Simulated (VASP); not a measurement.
# La2SnO4 (I4mm) in VASP: single point with PBE

Aim: the single point of La2SnO4 with PBE.

Program: VASP 6.6.1. These are calculated values, not measurements. Logs are shortened: lines on timing, memory, paths and dates and some standing lists are left out, and cuts for length are marked.

### 1 The cell of the first run

Symmetry: I4mm, No. 107, tetragonal system. The conventional cell has a = 4.092 Å, b = 4.092 Å, c = 14.578 Å, α = 90.00°, β = 90.00°, γ = 90.00°. La (site symmetry 4mm) has 8 O at 2.51 to 2.57 Å within 3.3 Å. La (site symmetry 4mm) has 4 O at 2.31 Å within 3.1 Å. Within 2.9 Å of Sn (site symmetry 4mm) lie 4 O at 2.22 Å. Within 3.0 Å of O (site symmetry 2mm) lie 2 Sn at 2.22 Å and 2 La at 2.57 Å and 5 O at 2.89 to 3.00 Å. O (site symmetry 2mm) has 4 La at 2.31 to 2.51 Å and 5 O at 2.89 to 3.00 Å within 3.1 Å.

### 2 Single point, PBE

File INCAR:

```
ALGO = Normal
EDIFF = 1E-6
ENCUT = 600
GGA = PE
GGA_COMPAT = False
ISIF = 2
ISMEAR = 0
LASPH = True
LCHARG = False
LMAXMIX = 6
LREAL = False
LWAVE = False
NBANDS = 39
NELM = 200
PREC = Accurate
SIGMA = 0.02
```

File KPOINTS:

```
k-points
0
Gamma
  10 10 10
```

File POSCAR:

```
La2SnO4
1.0
   -2.0460943059      2.0460943059      7.2890611394
    2.0460943059     -2.0460943059      7.2890611394
    2.0460943059      2.0460943059     -7.2890611394
La Sn O
2 1 4
Direct
    0.3649228932      0.3649228932      0.0000000000
    0.6918212589      0.6918212589      0.0000000000
    0.0299986171      0.0299986171      0.0000000000
    0.9711159952      0.4711159952      0.5000000000
    0.4711159952      0.9711159952      0.5000000000
    0.2655126203      0.7655126203      0.5000000000
    0.7655126203      0.2655126203      0.5000000000
```

Potentials or basis: VASP PAW PBE potentials, release 64 (La, Sn_d, O).

Launch:

```console
$ cat potpaw_PBE.64/La/POTCAR potpaw_PBE.64/Sn_d/POTCAR potpaw_PBE.64/O/POTCAR > POTCAR
$ mpirun -np 1 vasp_std > vasp.out
```

OUTCAR:

```text
EDIFF = 1E-6
   ENCUT = 600
   GGA = PE
   ISIF = 2
   ISMEAR = 0
   LASPH = True
   LREAL = False
   NELM = 200
   PREC = Accurate

 ion  position               nearest neighbor table
   1  0.365  0.365  0.000-   6 2.51   7 2.51   6 2.51   7 2.51   4 2.57   5 2.57   4 2.57   5 2.57

   2  0.692  0.692  0.000-   6 2.31   7 2.31   6 2.31   7 2.31
   3  0.030  0.030  0.000-   4 2.22   5 2.22   4 2.22   5 2.22
   4  0.971  0.471  0.500-   3 2.22   3 2.22   1 2.57   1 2.57
   5  0.471  0.971  0.500-   3 2.22   3 2.22   1 2.57   1 2.57
   6  0.266  0.766  0.500-   2 2.31   2 2.31   1 2.51   1 2.51
   7  0.766  0.266  0.500-   2 2.31   2 2.31   1 2.51   1 2.51

  LATTYP: Found a body centered tetragonal cell.
 ALAT       =     4.0921886118
 C/A-ratio  =     3.5624267749

  Lattice vectors:

 A1 = (  -2.0460943059,   2.0460943059,   7.2890611394)
 A2 = (   2.0460943059,  -2.0460943059,   7.2890611394)
 A3 = (   2.0460943059,   2.0460943059,  -7.2890611394)

Analysis of symmetry for initial positions (statically):
=====================================================================
 Subroutine PRICEL returns:
 Original cell was already a primitive cell.

 Routine SETGRP: Setting up the symmetry group for a
 body centered tetragonal supercell.

 Subroutine GETGRP returns: Found  8 space group operations
 (whereof  8 operations were pure point group operations)
 out of a pool of 16 trial point group operations.

The static configuration has the point symmetry C_4v.

Analysis of symmetry for dynamics (positions and initial velocities):
=====================================================================
 Subroutine PRICEL returns:
 Original cell was already a primitive cell.

 Routine SETGRP: Setting up the symmetry group for a
 body centered tetragonal supercell.

 Subroutine GETGRP returns: Found  8 space group operations
 (whereof  8 operations were pure point group operations)
 out of a pool of 16 trial point group operations.

The dynamic configuration has the point symmetry C_4v.

 Subroutine INISYM returns: Found  8 space group operations
 (whereof  8 operations are pure point group operations),
 and found     1 'primitive' translations

----------------------------------------------------------------------------------------

                                     Primitive cell

  volume of cell :     122.0627

  direct lattice vectors                    reciprocal lattice vectors
    -2.046094306  2.046094306  7.289061139     0.000000000  0.244368013  0.068595940
     2.046094306 -2.046094306  7.289061139     0.244368013  0.000000000  0.068595940
     2.046094306  2.046094306 -7.289061139     0.244368013  0.244368013  0.000000000

  length of vectors
     7.842411371  7.842411371  7.842411371     0.253813177  0.253813177  0.345588558

  position of ions in fractional coordinates (direct lattice)
     0.364922893  0.364922893  0.000000000
     0.691821259  0.691821259  0.000000000
     0.029998617  0.029998617  0.000000000
     0.971115995  0.471115995  0.500000000
     0.471115995  0.971115995  0.500000000
     0.265512620  0.765512620  0.500000000
     0.765512620  0.265512620  0.500000000

  ion indices of the primitive-cell ions
   primitive index   ion index
                 1           1
                 2           2
                 3           3
                 4           4
                 5           5
                 6           6
                 7           7

----------------------------------------------------------------------------------------

 KPOINTS: k-points

Automatic generation of k-mesh.
 Grid dimensions read from file:
 generate k-points for:   10   10   10

 Generating k-lattice:

  Cartesian coordinates                     Fractional coordinates (reciprocal lattice)
     0.000000000  0.024436801  0.006859594     0.100000000  0.000000000  0.000000000
     0.024436801  0.000000000  0.006859594     0.000000000  0.100000000  0.000000000
     0.024436801  0.024436801  0.000000000     0.000000000  0.000000000  0.100000000

  Length of vectors
     0.025381318  0.025381318  0.034558856

  Shift w.r.t. Gamma in fractional coordinates (k-lattice)
     0.000000000  0.000000000  0.000000000

 Subroutine IBZKPT returns following result:
 ===========================================

 Found    102 irreducible k-points:

 Following reciprocal coordinates:
            Coordinates               Weight
  0.000000  0.000000  0.000000      1.000000
  0.100000  0.000000 -0.000000      8.000000
  0.200000  0.000000 -0.000000      8.000000
  0.300000  0.000000  0.000000      8.000000
  0.400000 -0.000000  0.000000      8.000000
  0.500000 -0.000000  0.000000      4.000000
[... 16 lines left out ...]
  0.300000  0.300000  0.000000      8.000000
  0.400000  0.300000  0.000000     16.000000
 [... further k-points ...]
   k-points           NKPTS =    102   k-points in BZ     NKDIM =    102   number of bands    NBANDS=     39
   number of dos      NEDOS =    301   number of ions     NIONS =      7
   total plane-waves  NPLWV = 262144
   dimension x,y,z NGX =    64 NGY =   64 NGZ =   64
   dimension x,y,z NGXF=   128 NGYF=  128 NGZF=  128
   ions per type =               2   1   4
   NGX,Y,Z   is equivalent  to a cutoff of  13.57, 13.57, 13.57 a.u.
   NGXF,Y,Z  is equivalent  to a cutoff of  27.13, 27.13, 27.13 a.u.
 SYSTEM =  unknown system
   PREC   = accura    normal or accurate (medium, high low for compatibility)
   ISTART =      0    job   : 0-new  1-cont  2-samecut
   ICHARG =      2    charge: 1-file 2-atom 10-const
   ISPIN  =      1    spin polarized calculation?
   LNONCOLLINEAR =      F non collinear calculations
   LSORBIT =      F    spin-orbit coupling
   LASPH  =      T    aspherical Exc in radial PAW
   ENCUT  =  600.0 eV  44.10 Ry    6.64 a.u.  15.66 15.66 15.66*2*pi/ulx,y,z
   NELM   =    200;   NELMIN=  2; NELMDL= -5     # of ELM steps
   EDIFF  = 0.1E-05   stopping-criterion for ELM
   LREAL  =      F    real-space projection
   EDIFFG = 0.1E-04   stopping-criterion for IOM
   NSW    =      0    number of steps for IOM
   IBRION =     -1    ionic relax: 0-MD 1-quasi-New 2-CG
   NFREE  =      0    steps in history (QN), initial steepest desc. (CG)
   ISIF   =      2    stress and relaxation
   ISYM   =      2    0-nonsym 1-usesym 2-fastsym
   POTIM  = 0.5000    time-step for ionic-motion
   TEBEG  =    0.0;   TEEND  =   0.0 temperature during run
   PSTRESS=    0.0 pullay stress
   NELECT =      60.0000    total number of electrons
   NUPDOWN=      -1.0000    fix difference up-down
   EMIN   =  10.00;   EMAX   =-10.00  energy-range for DOS
   EFERMI =   0.00;   METHOD = LEGACY
   ISMEAR =     0;   SIGMA  =   0.02  broadening in eV -4-tet -1-fermi 0-gaus
   EFERMI_NEDOS =   21; number of points for ismear=-14 and -15
   IALGO  =     38    algorithm
   IMIX   =      4    mixing-type and parameters
     AMIX     =   0.40;   BMIX     =  1.00
     AMIX_MAG =   1.60;   BMIX_MAG =  1.00
  volume/ion in A,a.u.               =      17.44       117.67
  Fermi-wavevector in a.u.,A,eV,Ry     =   1.292005  2.441536 22.711901  1.669278
  Thomas-Fermi vector in A             =   2.423740
   LORBIT       =      0    0 simple, 1 ext, 2 COOP (PROOUT), +10 PAW based schemes
   GGA     = PE    functional components
   LHFCALC =     F    Hartree Fock is set to
   AEXX    =    0.0000 exact exchange contribution
   IVDW    =     0    specifies the selected vdW correction
   LEPSILON=     F    determine dielectric tensor
   LRPA    =     F    only Hartree local field effects (RPA)
 non-spin polarized calculation
 Gauss-broadening in eV      SIGMA  =   0.02
  energy-cutoff  :      600.00
  volume of cell :      122.06
 maximum number of plane-waves:      4114
   NGX = 31   NGY = 31   NGZ = 31

 number of electron      60.0000000 magnetization

 Free energy of the ion-electron system (eV)
  ---------------------------------------------------
  ext. energy  EPLUGINS =         0.00000000
  ---------------------------------------------------
  free energy    TOTEN  =       -52.71939189 eV

  energy without entropy =      -52.71939189  energy(sigma->0) =      -52.71939189

 E-fermi :   6.2958     XC(G=0): -10.1613

 val. band max:        6.1111838042   @ k =  -0.3000   0.4000   0.3000
 cond. band min:       7.8741260864   @ k =   0.5000   0.5000   0.5000
 fundamental gap:      1.7629422823
 Fermi energy:         6.2958308365

 k-point     1 :       0.0000    0.0000    0.0000
  band No.  band energies     occupation
      1     -24.7120      2.00000
      2     -24.1270      2.00000
      3     -14.4888      2.00000
      4     -14.3104      2.00000
      5     -14.2727      2.00000
      6     -14.2727      2.00000
[... 31 lines left out ...]
     38      10.5247      0.00000
     39      10.7167      0.00000

 k-point     2 :       0.1000    0.0000   -0.0000
  band No.  band energies     occupation
      1     -24.7060      2.00000
      2     -24.1241      2.00000
      3     -14.4818      2.00000
      4     -14.3130      2.00000
      5     -14.2725      2.00000
      6     -14.2718      2.00000
[... 31 lines left out ...]
     38      10.5437      0.00000
     39      10.6858      0.00000

 k-point     3 :       0.2000    0.0000   -0.0000
  band No.  band energies     occupation
      1     -24.6901      2.00000
      2     -24.1168      2.00000
      3     -14.4635      2.00000
      4     -14.3219      2.00000
      5     -14.2721      2.00000
      6     -14.2670      2.00000
[... 832 lines left out ...]
 k-point    23 :       0.3000    0.3000    0.0000
  band No.  band energies     occupation
      1     -24.6337      2.00000
      2     -24.0827      2.00000
      3     -14.3974      2.00000
      4     -14.3460      2.00000
      5     -14.2610      2.00000
      6     -14.2556      2.00000
[... 31 lines left out ...]
     38      10.5557      0.00000
     39      10.5631      0.00000

 k-point    24 :       0.4000    0.3000    0.0000
  band No.  band energies     occupation
      1     -24.6196      2.00000
      2     -24.0730      2.00000
      3     -14.3819      2.00000
      4     -14.3563      2.00000
      5     -14.2575      2.00000
      6     -14.2463      2.00000
[... 31 lines left out ...]
     38      10.5164      0.00000
     39      10.5562      0.00000

 [... further k-points ...]

------------------------ aborting loop because EDIFF is reached ----------------------------------------

  FORCE on cell =-STRESS in cart. coord.  units (eV):
  Direction    XX          YY          ZZ          XY          YZ          ZX
  --------------------------------------------------------------------------------------
  -------------------------------------------------------------------------------------
  Total       -0.1625165     -0.1625165     -0.1535863      0.0000000      0.0000000      0.0000000
  in kB       -2.1331685     -2.1331685     -2.0159517      0.0000000      0.0000000      0.0000000
  external PRESSURE =      -2.0940963 kB  Pullay stress =       0.0000000 kB

 VOLUME and BASIS-vectors are now :
 -----------------------------------------------------------------------------
  energy-cutoff  :      600.00
  volume of cell :      122.06
      direct lattice vectors                 reciprocal lattice vectors
    -2.046094306  2.046094306  7.289061139     0.000000000  0.244368013  0.068595940
     2.046094306 -2.046094306  7.289061139     0.244368013  0.000000000  0.068595940
     2.046094306  2.046094306 -7.289061139     0.244368013  0.244368013  0.000000000

 POSITION                                       TOTAL-FORCE (eV/Angst)
 -----------------------------------------------------------------------------------
      0.00000      0.00000      5.31989         0.000000      0.000000     -0.021264
      0.00000      0.00000     10.08545        -0.000000     -0.000000      0.015108
      0.00000      0.00000      0.43732         0.000000      0.000000      0.053141
      0.00000      2.04609      6.86799         0.000000      0.000000     -0.026985
      2.04609      0.00000      6.86799        -0.000000     -0.000000     -0.026985
      2.04609      0.00000      3.87068        -0.000000     -0.000000      0.003493
      0.00000      2.04609      3.87068         0.000000      0.000000      0.003493
 -----------------------------------------------------------------------------------
    total drift:                                0.000000      0.000000      0.000380

  FREE ENERGIE OF THE ION-ELECTRON SYSTEM (eV)
  ---------------------------------------------------
  free  energy   TOTEN  =       -52.7193918930 eV

  energy  without entropy=      -52.7193918930  energy(sigma->0) =      -52.71939189
```

It took 78 min on 1 thread of Intel Xeon 8259CL, shared host; peak memory 1 GiB.

What came out:

- Free energy: -52.7194 eV
- Pressure: -0.2 GPa
- Largest force: 0.053 eV/Å
- Band gap on the k mesh: 1.76 eV (least direct gap 2.32 eV)

Forces on the atoms (eV/Å):
```
La   0.000  0.000 -0.021
La   0.000  0.000  0.015
Sn   0.000  0.000  0.053
O    0.000  0.000 -0.027
O    0.000  0.000 -0.027
O    0.000  0.000  0.003
O    0.000  0.000  0.003
```

Caveat: spin-orbit coupling is left out, which moves the levels of the heavy elements.
